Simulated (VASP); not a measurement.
# AlO2 (R-3m) in VASP: a series of runs, part 2 of 2

VASP 6.6.1. Earlier steps stand in the parts before.

**3. Single point, PBE, collinear spin, ferromagnetic start**

This run uses another cell than the first one, of 9.87 Å³/atom.

Contents of INCAR:

```
PREC = Accurate ; ENCUT = 520
EDIFF = 1E-6 ; ISMEAR = 0
SIGMA = 0.1 ; LREAL = F
LASPH = T ; NELM = 150
ALGO = Normal ; ISIF = 2
LWAVE = F ; LCHARG = F
ISPIN = 2 ; MAGMOM = 0 1 1
LORBIT = 11 ; GGA = PE
NBANDS = 18
```

Contents of KPOINTS:

```
Automatic mesh
0
Gamma
  6 6 6
```

Contents of POSCAR:

```
AlO2
1.0
    1.4583826105      0.8419975928      4.0191330965
   -1.4583826105      0.8419975928      4.0191330965
    0.0000000000     -1.6839951856      4.0191330965
Al O
1 2
Direct
    0.0000000000      0.0000000000      0.0000000000
    0.5909964446      0.5909964446      0.5909964446
    0.4090035554      0.4090035554      0.4090035554
```

Potentials or basis: VASP PAW PBE potentials, release 64 (Al, O).

Run with:

```console
> cat potpaw_PBE.64/Al/POTCAR potpaw_PBE.64/O/POTCAR > POTCAR
> mpirun -np 1 vasp_std > vasp.out
```

OUTCAR:

```text
PREC = Accurate
   ENCUT = 520
   EDIFF = 1E-6
   ISMEAR = 0
   LREAL = F
   LASPH = T
   NELM = 150
   ISIF = 2
   ISPIN = 2
   LORBIT = 11
   GGA = PE

 ion  position               nearest neighbor table
   1  0.000  0.000  0.000-   2 1.92   2 1.92   3 1.92   3 1.92   2 1.92   3 1.92
   2  0.591  0.591  0.591-   1 1.92   1 1.92   1 1.92
   3  0.409  0.409  0.409-   1 1.92   1 1.92   1 1.92

  LATTYP: Found a trigonal (rhomboedric) cell.
 ALAT       =     4.3576680269
 COS(alpha) =     0.7759914133

  Lattice vectors:

 A1 = (   1.4583826105,   0.8419975928,   4.0191330965)
 A2 = (  -1.4583826105,   0.8419975928,   4.0191330965)
 A3 = (   0.0000000000,  -1.6839951856,   4.0191330965)

Analysis of symmetry for initial positions (statically):
=====================================================================
 Subroutine PRICEL returns:
 Original cell was already a primitive cell.

 Routine SETGRP: Setting up the symmetry group for a
 trigonal (rhombohedral) supercell.

[... 702 lines left out ...]
      2     -12.0790      1.00000
      3      -1.0224      1.00000
      4       2.2271      1.00000
      5       2.2271      1.00000
      6       2.8730      1.00000
[... 493 lines left out ...]
     17      26.0744      0.00000
     18      27.7964      0.00000

 [... further k-points ...]
[... 5 lines left out ...]
  --------------------------------------------------------------------------------------
  -------------------------------------------------------------------------------------
  Total        0.1905068      0.1905068     -0.0318076     -0.0000000      0.0000000      0.0000000
  in kB       10.3075412     10.3075412     -1.7209810     -0.0000000      0.0000000      0.0000000
  external PRESSURE =       6.2980338 kB  Pullay stress =       0.0000000 kB

 VOLUME and BASIS-vectors are now :
 -----------------------------------------------------------------------------
  energy-cutoff  :      520.00
  volume of cell :       29.61
      direct lattice vectors                 reciprocal lattice vectors
     1.458382610  0.841997593  4.019133097     0.342845558  0.197941975  0.082936625
    -1.458382610  0.841997593  4.019133097    -0.342845558  0.197941975  0.082936625
     0.000000000 -1.683995186  4.019133097     0.000000000 -0.395883950  0.082936625

 POSITION                                       TOTAL-FORCE (eV/Angst)
 -----------------------------------------------------------------------------------
      0.00000      0.00000      0.00000         0.000000     -0.000000      0.000000
      0.00000      0.00000      7.12588         0.000000      0.000000      0.054644
      0.00000      0.00000      4.93152         0.000000     -0.000000     -0.054644
 -----------------------------------------------------------------------------------
    total drift:                               -0.000000      0.000000     -0.000000

  FREE ENERGIE OF THE ION-ELECTRON SYSTEM (eV)
  ---------------------------------------------------
  free  energy   TOTEN  =       -19.8707613359 eV

  energy  without entropy=      -19.8663705884  energy(sigma->0) =      -19.86856596

 total charge

# of ion       s       p       d       tot
------------------------------------------
    1        0.313   0.395   0.000   0.708
    2        1.575   3.444   0.000   5.019
    3        1.575   3.444   0.000   5.019
--------------------------------------------------
tot          3.462   7.283   0.000  10.746

 magnetization (x)

# of ion       s       p       d       tot
------------------------------------------
    1       -0.005  -0.003   0.000  -0.008
    2        0.010   0.283   0.000   0.293
    3        0.010   0.283   0.000   0.293
--------------------------------------------------
tot          0.016   0.562   0.000   0.578
```

OSZICAR:

```text
N       E                     dE             d eps       ncg     rms          rms(c)
DAV:   1     0.441494023417E+02    0.44149E+02   -0.71256E+03  2416   0.721E+02
DAV:   2    -0.188138442645E+02   -0.62963E+02   -0.59581E+02  2948   0.184E+02
DAV:   3    -0.209377792759E+02   -0.21239E+01   -0.21117E+01  2760   0.289E+01
DAV:   4    -0.209525825473E+02   -0.14803E-01   -0.14802E-01  2708   0.279E+00
DAV:   5    -0.209527780985E+02   -0.19555E-03   -0.19555E-03  2706   0.306E-01    0.886E+00
DAV:   6    -0.198379543008E+02    0.11148E+01   -0.24781E+00  2460   0.127E+01    0.305E+00
DAV:   7    -0.198555670276E+02   -0.17613E-01   -0.24132E-01  2470   0.366E+00    0.176E+00
DAV:   8    -0.198604477889E+02   -0.48808E-02   -0.21762E-02  2658   0.131E+00    0.831E-01
DAV:   9    -0.198689651699E+02   -0.85174E-02   -0.71408E-03  2596   0.723E-01    0.257E-01
DAV:  10    -0.198702418071E+02   -0.12766E-02   -0.73916E-04  2588   0.223E-01    0.166E-01
DAV:  11    -0.198706538455E+02   -0.41204E-03   -0.20466E-04  2538   0.949E-02    0.609E-02
DAV:  12    -0.198707289093E+02   -0.75064E-04   -0.38494E-05  2534   0.507E-02    0.291E-02
DAV:  13    -0.198707606061E+02   -0.31697E-04   -0.23199E-05  2464   0.367E-02    0.763E-03
DAV:  14    -0.198707613359E+02   -0.72977E-06   -0.13637E-06  2622   0.970E-03
   1 F= -.19870761E+02 E0= -.19868566E+02  d E =-.439075E-02  mag=     0.6690
```

stdout:

```text
POSCAR found type information on POSCAR AlO
 POSCAR found :  2 types and       3 ions
 scaLAPACK will be used
 LDA part: xc-table for (Slater+PW92), standard interpolation
 POSCAR, INCAR and KPOINTS ok, starting setup
 FFT: planning ... GRIDC
 FFT: planning ... GRID_SOFT
 FFT: planning ... GRID
 WAVECAR not read
 entering main loop
```

It took 43 s on 1 thread of Intel Xeon Platinum 8259CL at 2.50GHz (Skylake/Cascade Lake), shared host; peak memory 0.2 GiB.

Results:

| Property | Result |
| --- | --- |
| Free energy | -19.8708 eV |
| Pressure | 0.6 GPa |
| Largest force | 0.055 eV/Å |
| Net moment | 0.67 μB per cell |
| Site moments | Al -0.01; O +0.29 μB |
| Valence electrons inside the program's atomic spheres | Al 0.71; O 5.02 |

Forces on the atoms (eV/Å):
```
Al   0.000  0.000  0.000
O    0.000  0.000  0.055
O    0.000  0.000 -0.055
```

Levels at points of the mesh, in eV from the Fermi level:
Spin up:
```tsv
k point	band 5	band 6	band 7	band 8	band 9	band 10	band 11	band 12
(0.00, 0.00, 0.00)	-2.02	-1.39	-1.39	0.18	5.75	9.53	15.21	15.21
(0.50, 0.00, 0.00)	-2.99	-2.45	-1.76	-0.37	9.89	9.92	12.03	13.86
(0.50, 0.50, 0.00)	-3.39	-2.61	-1.22	-1.03	8.89	11.40	13.06	13.51
(0.50, 0.50, 0.50)	-2.38	-2.38	-0.97	-0.97	7.38	7.96	14.80	14.80
```
Spin down:
```
           k point  band 4  band 5  band 6  band 7  band 8  band 9  band 10  band 11
(0.00, 0.00, 0.00)   -1.74   -1.74   -1.09   -1.09    1.27    5.93     9.74    15.23
(0.50, 0.00, 0.00)   -4.77   -2.74   -1.88   -1.47    0.67    9.97     9.99    12.13
(0.50, 0.50, 0.00)   -4.74   -3.14   -1.81   -0.92   -0.08    8.97    11.54    13.26
(0.50, 0.50, 0.50)   -2.10   -2.00   -1.85   -0.66   -0.66    7.66     8.21    14.82
```

Caveat: the k points lie up to 0.42 Å⁻¹ apart; a moment this small can come from the mesh or the smearing.

**4. Single point, PBE, collinear spin, ferromagnetic start**

Contents of INCAR:

```
SYSTEM = AlO2
PREC = Accurate
ENCUT = 520
EDIFF = 1E-6
ISMEAR = 0
SIGMA = 0.1
LREAL = .False.
LASPH = .True.
NELM = 150
ALGO = Normal
ISIF = 2
LWAVE = .False.
LCHARG = .False.
ISPIN = 2
MAGMOM = 0 1 1
LORBIT = 11
GGA = PE
NBANDS = 18
```

Contents of KPOINTS:

```
Automatic mesh
0
Gamma
  6 6 6
  0 0 0
```

Contents of POSCAR:

```
AlO2
1.0
    1.3047563200      0.7533014100      6.1704618300
   -1.3047563200      0.7533014100      6.1704618300
    0.0000000000     -1.5066028300      6.1704618300
Al O
1 2
Direct
    0.0000000000      0.0000000000      0.0000000000
    0.6012399800      0.6012399800      0.6012399800
    0.3987600200      0.3987600200      0.3987600200
```

Potentials or basis: VASP PAW PBE potentials, release 64 (Al, O).

Run with:

```console
> cat potpaw_PBE.64/Al/POTCAR potpaw_PBE.64/O/POTCAR > POTCAR
> mpirun -np 1 vasp_std > vasp.out
```

OUTCAR:

```text
SYSTEM = AlO2
   PREC = Accurate
   ENCUT = 520
   EDIFF = 1E-6
   ISMEAR = 0
   LREAL = .False.
   LASPH = .True.
   NELM = 150
   ISIF = 2
   ISPIN = 2
   LORBIT = 11
   GGA = PE

 ion  position               nearest neighbor table
   1  0.000  0.000  0.000-   2 1.93   2 1.93   3 1.93   3 1.93   2 1.93   3 1.93
   2  0.601  0.601  0.601-   1 1.93   1 1.93   1 1.93
   3  0.399  0.399  0.399-   1 1.93   1 1.93   1 1.93

  LATTYP: Found a trigonal (rhomboedric) cell.
 ALAT       =     6.3517282108
 COS(alpha) =     0.9156072767

  Lattice vectors:

 A1 = (   1.3047563200,   0.7533014100,   6.1704618300)
 A2 = (  -1.3047563200,   0.7533014100,   6.1704618300)
 A3 = (   0.0000000000,  -1.5066028300,   6.1704618300)

Analysis of symmetry for initial positions (statically):
=====================================================================
 Subroutine PRICEL returns:
 Original cell was already a primitive cell.

 Routine SETGRP: Setting up the symmetry group for a
 trigonal (rhombohedral) supercell.

[... 701 lines left out ...]
      1     -18.2414      1.00000
      2     -16.6817      1.00000
      3      -4.3358      1.00000
      4      -0.3715      1.00000
      5       0.7976      0.00000
      6       0.7976      0.00000
[... 493 lines left out ...]
     17      22.6354      0.00000
     18      24.6404      0.00000

 [... further k-points ...]
[... 5 lines left out ...]
  --------------------------------------------------------------------------------------
  -------------------------------------------------------------------------------------
  Total        4.2654589      4.2654589     -5.0662325      0.0000000      0.0000000      0.0000000
  in kB      187.8059016    187.8059020   -223.0635396      0.0000000      0.0000001      0.0000000
  external PRESSURE =      50.8494214 kB  Pullay stress =       0.0000000 kB

 VOLUME and BASIS-vectors are now :
 -----------------------------------------------------------------------------
  energy-cutoff  :      520.00
  volume of cell :       36.39
      direct lattice vectors                 reciprocal lattice vectors
     1.304756320  0.753301410  6.170461830     0.383213319  0.221248313  0.054020808
    -1.304756320  0.753301410  6.170461830    -0.383213319  0.221248313  0.054020808
     0.000000000 -1.506602830  6.170461830     0.000000000 -0.442496625  0.054020808

 POSITION                                       TOTAL-FORCE (eV/Angst)
 -----------------------------------------------------------------------------------
      0.00000      0.00000      0.00000         0.000000     -0.000000      0.000000
      0.00000     -0.00000     11.12979         0.000000     -0.000000      2.075057
      0.00000     -0.00000      7.38160         0.000000      0.000000     -2.075057
 -----------------------------------------------------------------------------------
    total drift:                                0.000000     -0.000000      0.000000

  FREE ENERGIE OF THE ION-ELECTRON SYSTEM (eV)
  ---------------------------------------------------
  free  energy   TOTEN  =       -18.1379481976 eV

  energy  without entropy=      -18.1299792768  energy(sigma->0) =      -18.13396374

 total charge

# of ion       s       p       d       tot
------------------------------------------
    1        0.342   0.433   0.000   0.775
    2        1.598   3.350   0.000   4.948
    3        1.598   3.350   0.000   4.948
--------------------------------------------------
tot          3.537   7.133   0.000  10.670

 magnetization (x)

# of ion       s       p       d       tot
------------------------------------------
    1       -0.005  -0.003   0.000  -0.008
    2        0.002   0.199   0.000   0.201
    3        0.002   0.199   0.000   0.201
--------------------------------------------------
tot         -0.001   0.395   0.000   0.393
```

OSZICAR:

```text
N       E                     dE             d eps       ncg     rms          rms(c)
DAV:   1     0.529963852671E+02    0.52996E+02   -0.69433E+03  2352   0.704E+02
DAV:   2    -0.160551339957E+02   -0.69052E+02   -0.65476E+02  3014   0.186E+02
DAV:   3    -0.188341468591E+02   -0.27790E+01   -0.27607E+01  2726   0.334E+01
DAV:   4    -0.188614468054E+02   -0.27300E-01   -0.27296E-01  2822   0.368E+00
DAV:   5    -0.188619671248E+02   -0.52032E-03   -0.52031E-03  2632   0.486E-01    0.746E+00
DAV:   6    -0.181061880537E+02    0.75578E+00   -0.16862E+00  2488   0.106E+01    0.290E+00
DAV:   7    -0.181321193652E+02   -0.25931E-01   -0.11964E-01  2474   0.247E+00    0.165E+00
DAV:   8    -0.181304515143E+02    0.16679E-02   -0.20062E-02  2464   0.122E+00    0.486E-01
DAV:   9    -0.181371986718E+02   -0.67472E-02   -0.49250E-03  2414   0.595E-01    0.178E-01
DAV:  10    -0.181378220991E+02   -0.62343E-03   -0.40094E-04  2496   0.162E-01    0.117E-01
DAV:  11    -0.181379557413E+02   -0.13364E-03   -0.75280E-05  2416   0.724E-02    0.503E-02
DAV:  12    -0.181379498568E+02    0.58845E-05   -0.22578E-05  2476   0.432E-02    0.142E-02
DAV:  13    -0.181379485131E+02    0.13437E-05   -0.47040E-06  2464   0.197E-02    0.515E-03
DAV:  14    -0.181379481976E+02    0.31552E-06   -0.75922E-07  2114   0.744E-03
   1 F= -.18137948E+02 E0= -.18133964E+02  d E =-.796892E-02  mag=     0.4677
```

stdout:

```text
POSCAR found type information on POSCAR AlO
 POSCAR found :  2 types and       3 ions
 scaLAPACK will be used
 LDA part: xc-table for (Slater+PW92), standard interpolation
 POSCAR, INCAR and KPOINTS ok, starting setup
 FFT: planning ... GRIDC
 FFT: planning ... GRID_SOFT
 FFT: planning ... GRID
 WAVECAR not read
 entering main loop
```

Wall time 2.5 min (1 thread of Intel Xeon Platinum 8259CL at 2.50GHz (Skylake/Cascade Lake), shared host); peak memory 0.38 GiB.

Results:

* Free energy: -18.1379 eV
* Pressure: 5.1 GPa
* Largest force: 2.075 eV/Å
* Net moment: 0.47 μB per cell
* Site moments: Al -0.01; O +0.20 μB
* Valence electrons inside the program's atomic spheres: Al 0.78; O 4.95

Forces in eV/Å, atoms in the order of the input:
```
Al   0.000  0.000  0.000
O    0.000  0.000  2.075
O    0.000  0.000 -2.075
```

Stress tensor (GPa, compression positive):
```
 18.78   0.00   0.00
  0.00  18.78   0.00
  0.00   0.00 -22.31
```

Caveat: the k points lie up to 0.47 Å⁻¹ apart; a moment this small can come from the mesh or the smearing; forces of over 1 eV/Å act on the atoms, so gaps and moduli don't describe the material at rest.

**5. Overview**

```csv
task,spin,cell,cutoff (eV),gap on the mesh (eV),pressure (GPa),moment (μB),largest force (eV/Å)
relaxation of cell and atoms,off,"relaxed from a = 6.352 Å, angles 23.7°, 3 atoms, atomic positions A",600,none,0.1,-,-
single point,"collinear, ferromagnetic start","a = 4.358 Å, angles 39.1°, 3 atoms, atomic positions B",520,none,0.6,0.67,0.05
single point,"collinear, ferromagnetic start","a = 6.352 Å, angles 23.7°, 3 atoms, atomic positions A",520,none,5.1,0.47,2.08
```

Alike in all rows: level PBE; potentials or basis VASP PAW PBE potentials, release 64 (Al, O); k mesh 6 × 6 × 6; smearing gaussian 0.1 eV.

Caveats: all runs use coarse meshes; a moment this small can come from the mesh or the smearing (at least some runs); the volume moved by over 15 % at a fixed basis, so the end points are rough (at least some runs); an odd number of electrons without spin polarisation forces a metal (at least some runs); a magnetic or distorted state may lie lower (at least some runs); forces of over 1 eV/Å act on the atoms, so gaps and moduli don't describe the material at rest (at least some runs).

Absolute energies hang on the potentials; compare differences alone.
